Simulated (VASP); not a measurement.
# Ag (P3_121) in VASP: single point with PBEsol

Aim: the single point of Ag with PBEsol.

Everything below comes from runs of VASP 6.6.1. Logs are shortened: lines on timing, memory, paths and dates and some standing lists are left out, and cuts for length are marked.

**1. The cell of the first run**

The structure is trigonal, space group P3_121 (No. 152). Conventional cell: a = 3.782 Å, b = 3.782 Å, c = 4.290 Å, α = 90.00°, β = 90.00°, γ = 120.00°. Ag (site symmetry 2) has 2 Ag at 2.06 Å within 2.7 Å.

**2. Single point, PBEsol**

INCAR reads:

```
PREC     = Accurate       # precision mode
ENCUT    = 630            # plane-wave cutoff, eV
EDIFF    = 1E-6           # SCF threshold, eV
ISMEAR   = 0              # smearing method
SIGMA    = 0.1            # smearing width, eV
LREAL    = F              # projectors in reciprocal space
LASPH    = T              # aspherical terms in the spheres
NELM     = 120            # most SCF steps
ALGO     = Normal         # electronic algorithm
ISIF     = 2              # what is computed and relaxed
LWAVE    = F              # write WAVECAR
LCHARG   = T              # write CHGCAR
GGA      = PS             # functional
LELF     = T              # ELF
LVHAR    = T            
NBANDS   = 36             # bands
GGA_COMPAT= F
```

KPOINTS reads:

```
Automatic mesh
0
Gamma
  6 6 4
```

POSCAR reads:

```
Ag
1.0
    3.7816700517      0.0000000000      0.0000000000
   -1.8908350259      3.2750223335      0.0000000000
    0.0000000000      0.0000000000      4.2904312645
Ag
3
Direct
    0.2254000000      0.0000000000      0.3333333333
    0.0000000000      0.2254000000      0.6666666667
    0.7746000000      0.7746000000      0.0000000000
```

Potentials or basis: VASP PAW PBE potentials, release 64 (Ag_sv_GW).

Started as:

```bash
$ cat potpaw_PBE.64/Ag_sv_GW/POTCAR > POTCAR
$ mpirun -np 1 vasp_std > vasp.out
```

OUTCAR:

```text
PREC = Accurate
   ENCUT = 630
   EDIFF = 1E-6
   ISMEAR = 0
   LREAL = F
   LASPH = T
   NELM = 120
   ISIF = 2
   GGA = PS

 ion  position               nearest neighbor table
   1  0.225  0.000  0.333-   3 2.06   2 2.06
   2  0.000  0.225  0.667-   3 2.06   1 2.06
   3  0.775  0.775  0.000-   1 2.06   2 2.06

  LATTYP: Found a hexagonal cell.
 ALAT       =     3.7816700517
 C/A-ratio  =     1.1345334749

  Lattice vectors:

 A1 = (   3.7816700517,   0.0000000000,   0.0000000000)
 A2 = (  -1.8908350259,   3.2750223335,   0.0000000000)
 A3 = (   0.0000000000,   0.0000000000,   4.2904312645)

Analysis of symmetry for initial positions (statically):
=====================================================================
 Subroutine PRICEL returns:
 Original cell was already a primitive cell.

 Routine SETGRP: Setting up the symmetry group for a
 hexagonal supercell.

 Subroutine GETGRP returns: Found  6 space group operations
 (whereof  2 operations were pure point group operations)
 out of a pool of 24 trial point group operations.

The static configuration has the point symmetry C_2 .
 The point group associated with its full space group is D_3 .

Analysis of symmetry for dynamics (positions and initial velocities):
=====================================================================
 Subroutine PRICEL returns:
 Original cell was already a primitive cell.

 Routine SETGRP: Setting up the symmetry group for a
 hexagonal supercell.

 Subroutine GETGRP returns: Found  6 space group operations
 (whereof  2 operations were pure point group operations)
 out of a pool of 24 trial point group operations.

The dynamic configuration has the point symmetry C_2 .
 The point group associated with its full space group is D_3 .

 Subroutine INISYM returns: Found  6 space group operations
 (whereof  2 operations are pure point group operations),
 and found     1 'primitive' translations

----------------------------------------------------------------------------------------

                                     Primitive cell

  volume of cell :      53.1372

  direct lattice vectors                    reciprocal lattice vectors
     3.781670052  0.000000000  0.000000000     0.264433435  0.152670715  0.000000000
    -1.890835026  3.275022333  0.000000000     0.000000000  0.305341429  0.000000000
     0.000000000  0.000000000  4.290431264     0.000000000  0.000000000  0.233076802

  length of vectors
     3.781670052  3.781670052  4.290431264     0.305341429  0.305341429  0.233076802

  position of ions in fractional coordinates (direct lattice)
     0.225400000  0.000000000  0.333333333
     0.000000000  0.225400000  0.666666667
     0.774600000  0.774600000  0.000000000

  ion indices of the primitive-cell ions
   primitive index   ion index
                 1           1
                 2           2
                 3           3

----------------------------------------------------------------------------------------

 KPOINTS: Automatic mesh

Automatic generation of k-mesh.
 Grid dimensions read from file:
 generate k-points for:    6    6    4

 Generating k-lattice:

  Cartesian coordinates                     Fractional coordinates (reciprocal lattice)
     0.044072239  0.025445119  0.000000000     0.166666667  0.000000000  0.000000000
     0.000000000  0.050890238  0.000000000     0.000000000  0.166666667  0.000000000
     0.000000000  0.000000000  0.058269201     0.000000000  0.000000000  0.250000000

  Length of vectors
     0.050890238  0.050890238  0.058269201

  Shift w.r.t. Gamma in fractional coordinates (k-lattice)
     0.000000000  0.000000000  0.000000000

 Subroutine IBZKPT returns following result:
 ===========================================

 Found     24 irreducible k-points:

 Following reciprocal coordinates:
            Coordinates               Weight
  0.000000  0.000000  0.000000      1.000000
  0.166667  0.000000  0.000000      6.000000
  0.333333  0.000000  0.000000      6.000000
  0.500000  0.000000  0.000000      3.000000
  0.166667  0.166667  0.000000      6.000000
  0.333333  0.166667  0.000000     12.000000
[... 16 lines left out ...]
  0.333333  0.166667  0.500000     12.000000
  0.333333  0.333333  0.500000      2.000000
   k-points           NKPTS =     24   k-points in BZ     NKDIM =     24   number of bands    NBANDS=     36
   number of dos      NEDOS =    301   number of ions     NIONS =      3
   total plane-waves  NPLWV =  36864
   dimension x,y,z NGX =    32 NGY =   32 NGZ =   36
   dimension x,y,z NGXF=    64 NGYF=   64 NGZF=   72
   ions per type =               3
   NGX,Y,Z   is equivalent  to a cutoff of  14.07, 14.07, 13.95 a.u.
   NGXF,Y,Z  is equivalent  to a cutoff of  28.14, 28.14, 27.90 a.u.
 SYSTEM =  unknown system
   PREC   = accura    normal or accurate (medium, high low for compatibility)
   ISTART =      0    job   : 0-new  1-cont  2-samecut
   ICHARG =      2    charge: 1-file 2-atom 10-const
   ISPIN  =      1    spin polarized calculation?
   LNONCOLLINEAR =      F non collinear calculations
   LSORBIT =      F    spin-orbit coupling
   LASPH  =      T    aspherical Exc in radial PAW
   ENCUT  =  630.0 eV  46.30 Ry    6.80 a.u.   7.74  7.74  8.78*2*pi/ulx,y,z
   NELM   =    120;   NELMIN=  2; NELMDL= -5     # of ELM steps
   EDIFF  = 0.1E-05   stopping-criterion for ELM
   LREAL  =      F    real-space projection
   EDIFFG = 0.1E-04   stopping-criterion for IOM
   NSW    =      0    number of steps for IOM
   IBRION =     -1    ionic relax: 0-MD 1-quasi-New 2-CG
   NFREE  =      0    steps in history (QN), initial steepest desc. (CG)
   ISIF   =      2    stress and relaxation
   ISYM   =      2    0-nonsym 1-usesym 2-fastsym
   POTIM  = 0.5000    time-step for ionic-motion
   TEBEG  =    0.0;   TEEND  =   0.0 temperature during run
   PSTRESS=    0.0 pullay stress
   NELECT =      57.0000    total number of electrons
   NUPDOWN=      -1.0000    fix difference up-down
   EMIN   =  10.00;   EMAX   =-10.00  energy-range for DOS
   EFERMI =   0.00;   METHOD = LEGACY
   ISMEAR =     0;   SIGMA  =   0.10  broadening in eV -4-tet -1-fermi 0-gaus
   EFERMI_NEDOS =   21; number of points for ismear=-14 and -15
   IALGO  =     38    algorithm
   IMIX   =      4    mixing-type and parameters
     AMIX     =   0.40;   BMIX     =  1.00
     AMIX_MAG =   1.60;   BMIX_MAG =  1.00
  volume/ion in A,a.u.               =      17.71       119.53
  Fermi-wavevector in a.u.,A,eV,Ry     =   1.675844  3.166885 38.211309  2.808452
  Thomas-Fermi vector in A             =   2.760391
   LORBIT       =      0    0 simple, 1 ext, 2 COOP (PROOUT), +10 PAW based schemes
   GGA     = PS    functional components
   LHFCALC =     F    Hartree Fock is set to
   AEXX    =    0.0000 exact exchange contribution
   IVDW    =     0    specifies the selected vdW correction
   LEPSILON=     F    determine dielectric tensor
   LRPA    =     F    only Hartree local field effects (RPA)
 non-spin polarized calculation
 Gauss-broadening in eV      SIGMA  =   0.10
  energy-cutoff  :      630.00
  volume of cell :       53.14
 maximum number of plane-waves:      1932
 NGX is ok and might be reduce to    32

 number of electron      56.9999990 magnetization

 Free energy of the ion-electron system (eV)
  ---------------------------------------------------
  ext. energy  EPLUGINS =         0.00000000
  ---------------------------------------------------
  free energy    TOTEN  =         4.70591809 eV

  energy without entropy =        4.70819913  energy(sigma->0) =        4.70705861

 E-fermi :   6.7825     XC(G=0): -12.2453

 val. band max:        6.6311406376   @ k =   0.0000   0.1667   0.2500
 cond. band min:       6.8798847668   @ k =  -0.1667   0.5000   0.2500
 fundamental gap:      0.2487441291
 Fermi energy:         6.7824888315

 k-point     1 :       0.0000    0.0000    0.0000
  band No.  band energies     occupation
      1     -85.8141      2.00000
      2     -85.4861      2.00000
      3     -85.4861      2.00000
      4     -50.0221      2.00000
      5     -50.0221      2.00000
      6     -49.6896      2.00000
[... 28 lines left out ...]
     35      17.3893      0.00000
     36      17.3893      0.00000

 k-point     2 :       0.1667    0.0000    0.0000
  band No.  band energies     occupation
      1     -85.8129      2.00000
      2     -85.4870      2.00000
      3     -85.4864      2.00000
      4     -50.0244      2.00000
      5     -50.0239      2.00000
      6     -49.6876      2.00000
[... 28 lines left out ...]
     35      19.2329      0.00000
     36      19.5399      0.00000

 k-point     3 :       0.3333    0.0000    0.0000
  band No.  band energies     occupation
      1     -85.8105      2.00000
      2     -85.4887      2.00000
      3     -85.4869      2.00000
      4     -50.0289      2.00000
      5     -50.0275      2.00000
      6     -49.6830      2.00000
[... 28 lines left out ...]
     35      17.6519      0.00000
     36      19.8928      0.00000

 k-point     4 :       0.5000    0.0000    0.0000
  band No.  band energies     occupation
      1     -85.8093      2.00000
      2     -85.4896      2.00000
      3     -85.4872      2.00000
      4     -50.0310      2.00000
      5     -50.0293      2.00000
      6     -49.6806      2.00000
[... 28 lines left out ...]
     35      16.5049      0.00000
     36      19.5433      0.00000

 k-point     5 :       0.1667    0.1667    0.0000
  band No.  band energies     occupation
      1     -85.8111      2.00000
      2     -85.4881      2.00000
      3     -85.4869      2.00000
      4     -50.0277      2.00000
      5     -50.0267      2.00000
      6     -49.6842      2.00000
[... 655 lines left out ...]
 k-point    22 :       0.1667    0.1667    0.5000
  band No.  band energies     occupation
      1     -85.7042      2.00000
      2     -85.7030      2.00000
      3     -85.3789      2.00000
      4     -50.1357      2.00000
      5     -49.8199      2.00000
      6     -49.8199      2.00000
[... 28 lines left out ...]
     35      19.2534      0.00000
     36      20.3995      0.00000

 k-point    23 :       0.3333    0.1667    0.5000
  band No.  band energies     occupation
      1     -85.7035      2.00000
      2     -85.7019      2.00000
      3     -85.3807      2.00000
      4     -50.1383      2.00000
      5     -49.8241      2.00000
      6     -49.8238      2.00000
[... 28 lines left out ...]
     35      19.5547      0.00000
     36      22.2761      0.00000

 k-point    24 :       0.3333    0.3333    0.5000
  band No.  band energies     occupation
      1     -85.7024      2.00000
      2     -85.7024      2.00000
      3     -85.3813      2.00000
      4     -50.1392      2.00000
      5     -49.8254      2.00000
      6     -49.8254      2.00000
[... 28 lines left out ...]
     35      22.8500      0.00000
     36      22.8725      0.00000

------------------------ aborting loop because EDIFF is reached ----------------------------------------

  FORCE on cell =-STRESS in cart. coord.  units (eV):
  Direction    XX          YY          ZZ          XY          YZ          ZX
  --------------------------------------------------------------------------------------
  -------------------------------------------------------------------------------------
  Total       17.3755489     17.3755489     35.4665336     -0.0000000      0.0000000     -0.0000000
  in kB      523.9022548    523.9022548   1069.3761104     -0.0000000      0.0000000     -0.0000000
  external PRESSURE =     705.7268734 kB  Pullay stress =       0.0000000 kB

 VOLUME and BASIS-vectors are now :
 -----------------------------------------------------------------------------
  energy-cutoff  :      630.00
  volume of cell :       53.14
      direct lattice vectors                 reciprocal lattice vectors
     3.781670052  0.000000000  0.000000000     0.264433435  0.152670715  0.000000000
    -1.890835026  3.275022333  0.000000000     0.000000000  0.305341429  0.000000000
     0.000000000  0.000000000  4.290431264     0.000000000  0.000000000  0.233076802

 POSITION                                       TOTAL-FORCE (eV/Angst)
 -----------------------------------------------------------------------------------
      0.85239      0.00000      1.43014        15.884931      0.000000     -0.000000
     -0.42619      0.73819      2.86029        -7.942465     13.756754      0.000000
      1.46464      2.53683      0.00000        -7.942465    -13.756754      0.000000
 -----------------------------------------------------------------------------------
    total drift:                                0.000000     -0.000000     -0.000000

  FREE ENERGIE OF THE ION-ELECTRON SYSTEM (eV)
  ---------------------------------------------------
  free  energy   TOTEN  =         4.7059180876 eV

  energy  without entropy=        4.7081991313  energy(sigma->0) =        4.70705861
```

Wall time 74 s (1 thread of Intel Xeon Platinum 8375C at 2.90GHz (Ice Lake), shared host); peak memory 0.22 GiB.

Results:

| Property | Result |
| --- | --- |
| Free energy | 4.7059 eV |
| Pressure | 70.6 GPa |
| Largest force | 15.885 eV/Å |
| Band gap on the k mesh | zero (an odd number of electrons rules out a gap without spin polarisation) |

Forces on the atoms (eV/Å):
```
Ag   15.885   0.000   0.000
Ag   -7.942  13.757   0.000
Ag   -7.942 -13.757   0.000
```

Stress tensor (GPa, compression positive):
```
 52.39   0.00   0.00
  0.00  52.39   0.00
  0.00   0.00 106.94
```

Caveat: the k points lie up to 0.37 Å⁻¹ apart, too coarse for converged energies and pressures of a metal; the PAW data sets were made with another functional, which shifts forces and pressure a little.

The gap in the log of VASP goes by the Fermi energy; the results here count the filled bands.